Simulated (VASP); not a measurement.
# CoSi2 (I4/mmm) in VASP: further runs, part 2 of 2

VASP 6.6.1.

## (4) Single point, PBE (biaxial strain in the a-b plane: -3.0 %, then relaxed in part)

Input file INCAR:

```
PREC     = Accurate       # precision mode
ENCUT    = 520            # plane-wave cutoff, eV
EDIFF    = 1E-6           # SCF threshold, eV
ISMEAR   = 0              # smearing method
SIGMA    = 0.1            # smearing width, eV
LREAL    = F              # projectors in reciprocal space
LASPH    = T              # aspherical terms in the spheres
NELM     = 80             # most SCF steps
ALGO     = Normal         # electronic algorithm
ISIF     = 2              # what is computed and relaxed
LWAVE    = F              # write WAVECAR
LCHARG   = F              # write CHGCAR
GGA      = PE             # functional
NBANDS   = 26             # bands
```

Input file KPOINTS:

```
Automatic mesh
0
Gamma
  10 10 8
```

Input file POSCAR:

```
CoSi2
1.0
    2.5995408866      2.5995408866      0.0000000000
   -2.5995408866      2.5995408866      0.0000000000
    0.0000000000      0.0000000000      5.5782997346
Co Si
2 4
Direct
    0.0000000000      0.0000000000      0.0000000000
    0.5000000000      0.5000000000      0.5000000000
    0.0000000000      0.5000000000      0.7500000000
    0.5000000000      0.0000000000      0.7500000000
    0.5000000000      0.0000000000      0.2500000000
    0.0000000000      0.5000000000      0.2500000000
```

Potentials or basis: VASP PAW PBE potentials, release 64 (Co, Si).

The run is started by

```bash
cat potpaw_PBE.64/Co/POTCAR potpaw_PBE.64/Si/POTCAR > POTCAR
mpirun -np 1 vasp_std > vasp.out
```

OUTCAR:

```text
PREC = Accurate
   ENCUT = 520
   EDIFF = 1E-6
   ISMEAR = 0
   LREAL = F
   LASPH = T
   NELM = 80
   ISIF = 2
   GGA = PE

 ion  position               nearest neighbor table
   1  0.000  0.000  0.000-   3 2.31   4 2.31   5 2.31   6 2.31   3 2.31   6 2.31   4 2.31   5 2.31

   2  0.500  0.500  0.500-   3 2.31   4 2.31   5 2.31   6 2.31   4 2.31   5 2.31   3 2.31   6 2.31

   3  0.000  0.500  0.750-   1 2.31   2 2.31   1 2.31   2 2.31   4 2.60   4 2.60   4 2.60   4 2.60
                             6 2.79   6 2.79
   4  0.500  0.000  0.750-   1 2.31   2 2.31   2 2.31   1 2.31   3 2.60   3 2.60   3 2.60   3 2.60
                             5 2.79   5 2.79
   5  0.500  0.000  0.250-   1 2.31   2 2.31   2 2.31   1 2.31   6 2.60   6 2.60   6 2.60   6 2.60
                             4 2.79   4 2.79
   6  0.000  0.500  0.250-   1 2.31   2 2.31   1 2.31   2 2.31   5 2.60   5 2.60   5 2.60   5 2.60
                             3 2.79   3 2.79

  LATTYP: Found a simple tetragonal cell.
 ALAT       =     3.6763059778
 C/A-ratio  =     1.5173654664

  Lattice vectors:

 A1 = (   2.5995408866,   2.5995408866,   0.0000000000)
 A2 = (  -2.5995408866,   2.5995408866,   0.0000000000)
 A3 = (   0.0000000000,   0.0000000000,   5.5782997346)
[... 204 lines left out ...]
 fundamental gap:      0.0280503263
 Fermi energy:        10.3375666228

 k-point     1 :       0.0000    0.0000    0.0000
  band No.  band energies     occupation
      1      -2.9464      2.00000
      2       0.5259      2.00000
      3       3.0215      2.00000
      4       4.4396      2.00000
      5       6.0936      2.00000
      6       6.0936      2.00000
[... 685 lines left out ...]
     25      15.9010      0.00000
     26      16.5023      0.00000

 [... further k-points ...]

------------------------ aborting loop because EDIFF is reached ----------------------------------------

  FORCE on cell =-STRESS in cart. coord.  units (eV):
  Direction    XX          YY          ZZ          XY          YZ          ZX
  --------------------------------------------------------------------------------------
  -------------------------------------------------------------------------------------
  Total        2.9123196      2.9123196     -0.0586103      0.0000000      0.0000000     -0.0000000
  in kB       61.8905679     61.8905679     -1.2455456      0.0000000      0.0000000     -0.0000000
  external PRESSURE =      40.8451967 kB  Pullay stress =       0.0000000 kB

 VOLUME and BASIS-vectors are now :
 -----------------------------------------------------------------------------
  energy-cutoff  :      520.00
  volume of cell :       75.39
      direct lattice vectors                 reciprocal lattice vectors
     2.599540887  2.599540887  0.000000000     0.192341656  0.192341656  0.000000000
    -2.599540887  2.599540887  0.000000000    -0.192341656  0.192341656  0.000000000
     0.000000000  0.000000000  5.578299735     0.000000000  0.000000000  0.179266093

 POSITION                                       TOTAL-FORCE (eV/Angst)
 -----------------------------------------------------------------------------------
      0.00000      0.00000      0.00000        -0.000000      0.000000      0.000000
      0.00000      2.59954      2.78915         0.000000     -0.000000     -0.000000
     -1.29977      1.29977      4.18372        -0.000000      0.000000      0.000000
      1.29977      1.29977      4.18372        -0.000000      0.000000      0.000000
      1.29977      1.29977      1.39457        -0.000000      0.000000      0.000000
     -1.29977      1.29977      1.39457        -0.000000      0.000000      0.000000
 -----------------------------------------------------------------------------------
    total drift:                               -0.000000      0.000000      0.000000

  FREE ENERGIE OF THE ION-ELECTRON SYSTEM (eV)
  ---------------------------------------------------
  free  energy   TOTEN  =       -38.5103276315 eV

  energy  without entropy=      -38.4999884541  energy(sigma->0) =      -38.50515804
```

OSZICAR:

```text
N       E                     dE             d eps       ncg     rms          rms(c)
DAV:   1     0.192239217529E+03    0.19224E+03   -0.14090E+04  5460   0.132E+03
DAV:   2    -0.270640774918E+02   -0.21930E+03   -0.20583E+03  5504   0.290E+02
DAV:   3    -0.409365315496E+02   -0.13872E+02   -0.13276E+02  6836   0.844E+01
DAV:   4    -0.413711291953E+02   -0.43460E+00   -0.43189E+00  6812   0.142E+01
DAV:   5    -0.413871487266E+02   -0.16020E-01   -0.16008E-01  7472   0.275E+00    0.207E+01
DAV:   6    -0.484070275637E+02   -0.70199E+01   -0.56926E+01  6778   0.127E+02    0.250E+01
DAV:   7    -0.384214185515E+02    0.99856E+01   -0.26982E+01  6640   0.104E+02    0.569E+00
DAV:   8    -0.386384456372E+02   -0.21703E+00   -0.34244E+00  6358   0.961E+00    0.358E+00
DAV:   9    -0.385117388208E+02    0.12671E+00   -0.30853E-01  6874   0.899E+00    0.887E-01
DAV:  10    -0.385107022167E+02    0.10366E-02   -0.24362E-02  6762   0.116E+00    0.390E-01
DAV:  11    -0.385103405142E+02    0.36170E-03   -0.31577E-03  7194   0.835E-01    0.119E-01
DAV:  12    -0.385103569131E+02   -0.16399E-04   -0.56947E-04  7362   0.370E-01    0.585E-02
DAV:  13    -0.385103283716E+02    0.28542E-04   -0.90550E-05  7960   0.143E-01    0.259E-02
DAV:  14    -0.385103273336E+02    0.10379E-05   -0.14187E-05  8400   0.381E-02    0.680E-03
DAV:  15    -0.385103276315E+02   -0.29783E-06   -0.62069E-07  3250   0.624E-03
   1 F= -.38510328E+02 E0= -.38505158E+02  d E =-.103392E-01
```

stdout:

```text
POSCAR found type information on POSCAR CoSi
 POSCAR found :  2 types and       6 ions
 scaLAPACK will be used
 LDA part: xc-table for (Slater+PW92), standard interpolation
 POSCAR, INCAR and KPOINTS ok, starting setup
 FFT: planning ... GRIDC
 FFT: planning ... GRID_SOFT
 FFT: planning ... GRID
 WAVECAR not read
 entering main loop
```

It took 1.7 min on 1 thread of Intel Xeon 6975P-C (Granite Rapids), shared host; peak memory 0.29 GiB.

Results:

```yaml
Free_energy: -38.5103 eV
Pressure: 4.1 GPa
Band_gap_on_the_k_mesh: zero (bands 17 and 18 overlap by 3.34 eV)
```

Levels at points of the mesh, in eV from the Fermi level:
| k point | band 15 | band 16 | band 17 | band 18 | band 19 | band 20 |
| --- | --- | --- | --- | --- | --- | --- |
| (0.00, 0.00, 0.00) | -1.30 | 0.99 | 1.99 | 2.86 | 3.14 | 3.17 |
| (0.50, 0.00, 0.00) | -1.33 | -1.33 | 0.50 | 0.50 | 2.97 | 2.97 |
| (0.50, 0.50, 0.00) | -1.77 | -1.77 | -1.34 | -1.34 | 1.48 | 1.48 |
| (0.00, 0.00, 0.50) | -0.26 | -0.26 | -0.26 | -0.26 | 1.74 | 1.74 |
| (0.50, 0.00, 0.50) | -0.79 | -0.79 | -0.22 | -0.22 | 2.87 | 2.87 |
| (0.50, 0.50, 0.50) | -1.36 | -1.36 | -0.84 | -0.84 | 3.40 | 3.40 |

Caveat: the cell differs from its parent crystal (biaxial strain in the a-b plane: -3.0 %, then relaxed in part); the cell stands under pressure; the run has no spin polarisation. Spin polarisation is off, so any magnetic state and its effect on volume and gap are missing.

## (5) Overview

```csv
cell,gap on the mesh (eV),pressure (GPa)
"a = 3.619, b = 3.619, c = 5.505 Å, 6 atoms",none,13.8
"a = 3.619, b = 3.619, c = 5.705 Å, 6 atoms",none,6.2
"a = 3.676, b = 3.676, c = 5.578 Å, 6 atoms",none,4.1
```

Alike in all rows: task single point; level PBE; potentials or basis VASP PAW PBE potentials, release 64 (Co, Si); no spin polarisation; k mesh 10 × 10 × 8; cutoff (eV) 520; smearing gaussian 0.1 eV.

Caveats: the cell stands under pressure; the run has no spin polarisation.

Absolute energies hang on the potentials; compare differences alone.
